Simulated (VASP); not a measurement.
# Y2Sn5 in VASP: further runs, part 2 of 2

VASP 6.6.1. The steps go on from the part before.

**3. Single point, PBE**

Contents of INCAR:

```
SYSTEM = Y2Sn5
PREC = Accurate ; ENCUT = 400
EDIFF = 1E-6 ; ISMEAR = 1
SIGMA = 0.15 ; LREAL = .False.
LASPH = .True. ; NELM = 120
ALGO = Normal ; ISIF = 2
LWAVE = .False. ; LCHARG = .True.
GGA = PE ; LELF = .True.
LVHAR = .True. ; NBANDS = 55
GGA_COMPAT = .False.
```

Contents of KPOINTS:

```
Automatic mesh
0
Gamma
  3 3 2
  0 0 0
```

Contents of POSCAR:

```
Y2Sn5
1.0
    4.6652950000      0.0000000000      0.0000000000
    0.0000000000      4.6652950000      0.0000000000
    0.0000000000      0.0000000000      9.3305900000
Sn Y
5 2
Direct
    0.0149418204      0.5000350460      0.2483213816
    0.5199293935      0.0001136048      0.2527274267
    0.4977477309      0.5000024650     -0.0033090083
   -0.2655092550      0.5000133968      0.6333212584
    0.4516844058      0.0000244358      0.7523526379
   -0.0119981695      0.0000137183      0.0022289051
    0.0481710160      0.0000109318      0.4840970400
```

Potentials or basis: VASP PAW PBE potentials, release 64 (Sn_d, Y_sv).

Launch:

```bash
$ cat potpaw_PBE.64/Sn_d/POTCAR potpaw_PBE.64/Y_sv/POTCAR > POTCAR
$ mpirun -np 1 vasp_std > vasp.out
```

OUTCAR:

```text
SYSTEM = Y2Sn5
   PREC = Accurate
   ENCUT = 400
   EDIFF = 1E-6
   ISMEAR = 1
   LREAL = .False.
   LASPH = .True.
   NELM = 120
   ISIF = 2
   GGA = PE

 ion  position               nearest neighbor table
   1  0.015  0.500  0.248-   7 3.21   7 3.21   3 3.25   6 3.28   6 3.28   2 3.28   2 3.28   2 3.32
                             2 3.32   3 3.37
   2  0.520  0.000  0.253-   7 3.08   6 3.20   7 3.28   1 3.28   1 3.28   1 3.32   1 3.32   3 3.34
                             3 3.34   6 3.41
   3  0.498  0.500  0.997-   1 3.25   6 3.27   6 3.27   5 3.27   5 3.27   6 3.33   6 3.33   2 3.34
                             2 3.34   1 3.37   4 3.57
   4  0.734  0.500  0.633-   5 2.90   5 2.90   7 3.09   7 3.09   3 3.57
   5  0.452  0.000  0.752-   4 2.90   4 2.90   7 3.13   6 3.18   3 3.27   3 3.27   6 3.42   7 3.74

   6  0.988  0.000  0.002-   5 3.18   2 3.20   3 3.27   3 3.27   1 3.28   1 3.28   3 3.33   3 3.33
                             2 3.41   5 3.42
   7  0.048  0.000  0.484-   2 3.08   4 3.09   4 3.09   5 3.13   1 3.21   1 3.21   2 3.28   5 3.74

  LATTYP: Found a simple tetragonal cell.
 ALAT       =     4.6652950000
 C/A-ratio  =     2.0000000000

  Lattice vectors:

 A1 = (   4.6652950000,   0.0000000000,   0.0000000000)
 A2 = (   0.0000000000,   4.6652950000,   0.0000000000)
 A3 = (   0.0000000000,   0.0000000000,   9.3305900000)

Analysis of symmetry for initial positions (statically):
=====================================================================
 Subroutine PRICEL returns:
 Original cell was already a primitive cell.

 Routine SETGRP: Setting up the symmetry group for a
 simple tetragonal supercell.

 Subroutine GETGRP returns: Found  1 space group operations
 (whereof  1 operations were pure point group operations)
 out of a pool of 16 trial point group operations.

The static configuration has the point symmetry C_1 .

Analysis of symmetry for dynamics (positions and initial velocities):
=====================================================================
 Subroutine PRICEL returns:
 Original cell was already a primitive cell.

 Routine SETGRP: Setting up the symmetry group for a
 simple tetragonal supercell.

 Subroutine GETGRP returns: Found  1 space group operations
 (whereof  1 operations were pure point group operations)
 out of a pool of 16 trial point group operations.

The dynamic configuration has the point symmetry C_1 .

 Subroutine INISYM returns: Found  1 space group operations
 (whereof  1 operations are pure point group operations),
 and found     1 'primitive' translations

----------------------------------------------------------------------------------------

                                     Primitive cell

  volume of cell :     203.0801

  direct lattice vectors                    reciprocal lattice vectors
     4.665295000  0.000000000  0.000000000     0.214348717  0.000000000  0.000000000
     0.000000000  4.665295000  0.000000000     0.000000000  0.214348717  0.000000000
     0.000000000  0.000000000  9.330590000     0.000000000  0.000000000  0.107174359

  length of vectors
     4.665295000  4.665295000  9.330590000     0.214348717  0.214348717  0.107174359

  position of ions in fractional coordinates (direct lattice)
     0.014941820  0.500035046  0.248321382
     0.519929393  0.000113605  0.252727427
     0.497747731  0.500002465  0.996690992
     0.734490745  0.500013397  0.633321258
     0.451684406  0.000024436  0.752352638
[... 41 lines left out ...]
  0.000000  0.000000  0.000000      1.000000
  0.333333  0.000000  0.000000      2.000000
  0.000000  0.333333  0.000000      2.000000
  0.333333  0.333333  0.000000      2.000000
 -0.333333  0.333333  0.000000      2.000000
  0.000000  0.000000  0.500000      1.000000
  0.333333  0.000000  0.500000      2.000000
  0.000000  0.333333  0.500000      2.000000
  0.333333  0.333333  0.500000      2.000000
 -0.333333  0.333333  0.500000      2.000000
   k-points           NKPTS =     10   k-points in BZ     NKDIM =     10   number of bands    NBANDS=     55
   number of dos      NEDOS =    301   number of ions     NIONS =      7
   total plane-waves  NPLWV =  57600
   dimension x,y,z NGX =    30 NGY =   30 NGZ =   64
   dimension x,y,z NGXF=    60 NGYF=   60 NGZF=  128
   ions per type =               5   2
   NGX,Y,Z   is equivalent  to a cutoff of  10.69, 10.69, 11.40 a.u.
   NGXF,Y,Z  is equivalent  to a cutoff of  21.38, 21.38, 22.81 a.u.
 SYSTEM =  Y2Sn5
   PREC   = accura    normal or accurate (medium, high low for compatibility)
   ISTART =      0    job   : 0-new  1-cont  2-samecut
   ICHARG =      2    charge: 1-file 2-atom 10-const
   ISPIN  =      1    spin polarized calculation?
   LNONCOLLINEAR =      F non collinear calculations
   LSORBIT =      F    spin-orbit coupling
   LASPH  =      T    aspherical Exc in radial PAW
   ENCUT  =  400.0 eV  29.40 Ry    5.42 a.u.   7.61  7.61 15.22*2*pi/ulx,y,z
   NELM   =    120;   NELMIN=  2; NELMDL= -5     # of ELM steps
   EDIFF  = 0.1E-05   stopping-criterion for ELM
   LREAL  =      F    real-space projection
[... 7 lines left out ...]
   TEBEG  =    0.0;   TEEND  =   0.0 temperature during run
   PSTRESS=    0.0 pullay stress
   NELECT =      92.0000    total number of electrons
   NUPDOWN=      -1.0000    fix difference up-down
   EMIN   =  10.00;   EMAX   =-10.00  energy-range for DOS
   EFERMI =   0.00;   METHOD = LEGACY
   ISMEAR =     1;   SIGMA  =   0.15  broadening in eV -4-tet -1-fermi 0-gaus
   EFERMI_NEDOS =   21; number of points for ismear=-14 and -15
   IALGO  =     38    algorithm
   IMIX   =      4    mixing-type and parameters
     AMIX     =   0.40;   BMIX     =  1.00
     AMIX_MAG =   1.60;   BMIX_MAG =  1.00
  volume/ion in A,a.u.               =      29.01       195.78
  Fermi-wavevector in a.u.,A,eV,Ry     =   1.257327  2.376004 21.509067  1.580872
  Thomas-Fermi vector in A             =   2.390992
   LORBIT       =      0    0 simple, 1 ext, 2 COOP (PROOUT), +10 PAW based schemes
   GGA     = PE    functional components
   LHFCALC =     F    Hartree Fock is set to
   AEXX    =    0.0000 exact exchange contribution
   IVDW    =     0    specifies the selected vdW correction
   LEPSILON=     F    determine dielectric tensor
   LRPA    =     F    only Hartree local field effects (RPA)
 non-spin polarized calculation
 Methfessel and Paxton  Order N= 1 SIGMA  =   0.15
  energy-cutoff  :      400.00
  volume of cell :      203.08
 maximum number of plane-waves:      3704
 NGX is ok and might be reduce to    30
   NGX = 15   NGY = 15   NGZ = 31

 number of electron      92.0000001 magnetization

 Free energy of the ion-electron system (eV)
  ---------------------------------------------------
  ext. energy  EPLUGINS =         0.00000000
  ---------------------------------------------------
  free energy    TOTEN  =       -34.62083970 eV

  energy without entropy =      -34.61989036  energy(sigma->0) =      -34.62052325

 E-fermi :   6.3880     XC(G=0):  -9.9148

 val. band max:        6.3621384206   @ k =   0.0000   0.0000   0.5000
 cond. band min:       6.4127416458   @ k =   0.0000   0.0000   0.5000
 fundamental gap:      0.0506032252
 Fermi energy:         6.3880339523

 k-point     1 :       0.0000    0.0000    0.0000
  band No.  band energies     occupation
      1     -36.8388      2.00000
      2     -36.8182      2.00000
      3     -16.8742      2.00000
      4     -16.8584      2.00000
      5     -16.8531      2.00000
      6     -16.8350      2.00000
[... 569 lines left out ...]
     54       9.0355     -0.00000
     55       9.2729     -0.00000

------------------------ aborting loop because EDIFF is reached ----------------------------------------

  FORCE on cell =-STRESS in cart. coord.  units (eV):
  Direction    XX          YY          ZZ          XY          YZ          ZX
  --------------------------------------------------------------------------------------
  -------------------------------------------------------------------------------------
  Total       -0.7841812      0.2585695     -0.3719122     -0.0000627     -0.0001650     -2.7621223
  in kB       -6.1867092      2.0399547     -2.9341591     -0.0004949     -0.0013018    -21.7914518
  external PRESSURE =      -2.3603045 kB  Pullay stress =       0.0000000 kB

 VOLUME and BASIS-vectors are now :
 -----------------------------------------------------------------------------
  energy-cutoff  :      400.00
  volume of cell :      203.08
      direct lattice vectors                 reciprocal lattice vectors
     4.665295000  0.000000000  0.000000000     0.214348717  0.000000000  0.000000000
     0.000000000  4.665295000  0.000000000     0.000000000  0.214348717  0.000000000
     0.000000000  0.000000000  9.330590000     0.000000000  0.000000000  0.107174359

 POSITION                                       TOTAL-FORCE (eV/Angst)
 -----------------------------------------------------------------------------------
      0.06971      2.33281      2.31698         0.014760      0.000074      0.026235
      2.42562      0.00053      2.35810        -0.004086     -0.000537     -0.023216
      2.32214      2.33266      9.29972        -0.007628      0.000291     -0.020919
      3.42662      2.33271      5.90926         0.000249      0.000113      0.010120
      2.10724      0.00011      7.01989        -0.003043     -0.000191      0.024211
      4.60932      0.00006      0.02080        -0.005867      0.000072     -0.001611
      0.22473      0.00005      4.51691         0.005614      0.000178     -0.014819
 -----------------------------------------------------------------------------------
    total drift:                                0.000750      0.000063      0.000077

  FREE ENERGIE OF THE ION-ELECTRON SYSTEM (eV)
  ---------------------------------------------------
  free  energy   TOTEN  =       -34.6208397017 eV

  energy  without entropy=      -34.6198903593  energy(sigma->0) =      -34.62052325
```

Run time: 62 s. Hardware: 1 thread of Intel Xeon 8481C, shared host; peak memory 0.26 GiB.

Results:

```
Free energy            : -34.6208 eV
Pressure               : -0.2 GPa
Largest force          : 0.030 eV/Å
Band gap on the k mesh : zero (bands 46 and 47 overlap by 0.26 eV)
```

Forces on the atoms (eV/Å):
```
Sn   0.015  0.000  0.026
Sn  -0.004 -0.001 -0.023
Sn  -0.008  0.000 -0.021
Sn   0.000  0.000  0.010
Sn  -0.003  0.000  0.024
Y   -0.006  0.000 -0.002
Y    0.006  0.000 -0.015
```

Levels at points of the mesh, in eV from the Fermi level:
| k point | band 44 | band 45 | band 46 | band 47 | band 48 | band 49 |
| --- | --- | --- | --- | --- | --- | --- |
| (0.00, 0.00, 0.00) | -1.44 | -0.74 | 0.28 | 0.36 | 0.60 | 1.31 |
| (0.00, 0.00, 0.50) | -0.84 | -0.41 | -0.03 | 0.02 | 0.63 | 0.78 |

Caveat: the k points lie up to 0.45 Å⁻¹ apart; spin-orbit coupling is left out, which moves the levels of the heavy elements.

**4. Single point, PBE**

Contents of INCAR:

```
PREC = Accurate
ENCUT = 400
EDIFF = 1E-6
ISMEAR = 1
SIGMA = 0.15
LREAL = F
LASPH = T
NELM = 120
ALGO = Normal
ISIF = 2
LWAVE = F
LCHARG = F
GGA = PE
NBANDS = 55
GGA_COMPAT = F
```

Contents of KPOINTS:

```
regular mesh
0
Gamma
  3 3 2
```

Contents of POSCAR:

```
Y2Sn5
1.0
    4.6652950000      0.0000000000      0.0000000000
    0.0000000000      4.6652950000      0.0000000000
    0.0000000000      0.0000000000      9.3305900000
Sn Y
5 2
Direct
    0.0113581242      0.5000474782      0.2485431254
    0.5115560752      0.0001573320      0.2477591449
    0.4895263858      0.5000050372     -0.0048810418
   -0.3823959685      0.5000217564      0.5728517704
    0.4725894075      0.0000484428      0.7529368454
   -0.0131575817      0.0000107174     -0.0021620283
    0.0415562146      0.0000115748      0.4916746958
```

Launch:

```bash
$ cat potpaw_PBE.64/Sn_d/POTCAR potpaw_PBE.64/Y_sv/POTCAR > POTCAR
$ mpirun -np 1 vasp_std > vasp.out
```

It took 63 s on 1 thread of Intel Xeon 8481C, shared host; peak memory 0.26 GiB.

The run converged. Its results:

```yaml
Free_energy: -34.9727 eV
Pressure: -1.1 GPa
Largest_force: 0.722 eV/Å
Band_gap_on_the_k_mesh: zero (bands 46 and 47 overlap by 0.12 eV)
```

Forces on the atoms (eV/Å):
```
Sn   0.085  0.000  0.086
Sn   0.046 -0.001  0.056
Sn   0.041  0.000  0.051
Sn  -0.495  0.000 -0.526
Sn   0.191  0.000  0.120
Y    0.073  0.000  0.064
Y    0.059  0.000  0.149
```

Stress tensor (GPa, compression positive):
```
-1.46  0.00 -1.44
 0.00 -0.49  0.00
-1.44  0.00 -1.38
```

Levels at points of the mesh, in eV from the Fermi level:
| k point | band 44 | band 45 | band 46 | band 47 | band 48 | band 49 |
| --- | --- | --- | --- | --- | --- | --- |
| (0.00, 0.00, 0.00) | -1.15 | -0.23 | 0.07 | 0.39 | 0.78 | 1.12 |
| (0.00, 0.00, 0.50) | -1.06 | -0.79 | 0.14 | 0.23 | 0.75 | 1.10 |

Caveat: the k points lie up to 0.45 Å⁻¹ apart; spin-orbit coupling is left out, which moves the levels of the heavy elements.

**5. The runs side by side**

```csv
cell,gap on the mesh (eV),pressure (GPa),largest force (eV/Å)
"as given, atomic positions A",none,-0.9,0.67
"as given, atomic positions B",none,-0.2,0.03
"as given, atomic positions C",none,-1.1,0.72
```

Alike in all rows: task single point; level PBE; potentials or basis VASP PAW PBE potentials, release 64 (Sn_d, Y_sv); no spin polarisation; k mesh 3 × 3 × 2; cutoff (eV) 400; smearing methfessel-paxton 0.15 eV.

Caveats: all runs use coarse meshes; spin-orbit coupling is left out, which moves the levels of the heavy elements.

Total energies depend on the potentials used, so only differences within one code and one set of settings carry meaning.

The gap in the log of VASP goes by the Fermi energy; the results here count the filled bands.